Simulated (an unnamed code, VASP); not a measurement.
Two plane-wave programs on SnO

```
Sn O
1.0
     3.85193    0.00000    0.00000
     0.00000    5.07565    0.00000
     0.00000    0.00000    3.88384
Sn O
2 2
Cartesian
  0.0000 1.1594 1.4564
  1.9260 3.9163 -0.4855
  0.0000 5.0835 3.3984
  1.9260 -0.0078 1.4564
```

Alike in both runs: functional PBE; k mesh 8 × 6 × 6; occupations gaussian, width 0.02 eV; no spin polarisation.

The unnamed code relaxed the structure, and its values are those at the end. VASP's run is a single point on that final structure, the one shown.

|  | VASP | unnamed code |
| --- | --- | --- |
| version | VASP 6.6.1 | unnamed code |
| potentials or method | VASP PAW PBE potentials, release 64 (Sn_d, O_h) | scalar-relativistic, plane waves, PAW |
| plane-wave cutoff (eV) | 1340 | 420 |
| valence electrons in the cell | 40 | 40 |

VASP gave:

- gap on the k mesh at the Fermi level (eV): 0.52
- least direct gap on the mesh (eV): 1.91
- pressure (GPa): 0.1
- rms of the force components (eV/Å): 0.028

Problem. Which values does the unnamed code return?

Solution. gap on the k mesh at the Fermi level (eV): 0.51; least direct gap on the mesh (eV): 1.94; pressure (GPa): 0.0; rms of the force components (eV/Å): 0.000.

Run times:

- unnamed code: 5.1 min of wall time on 1 thread of an Intel Xeon 6975P-C (Granite Rapids), started by `dft run input.yaml --threads 1 --pin off --max-ram 2560MiB --backend cpu --events-out ev --progress --plain --runs-dir out`.

Each run was timed once on a host shared with other jobs, which can slow it. The unnamed code's time covers its whole relaxation, of 39 steps. The unnamed code was a development build. These times show the scale of the cost.
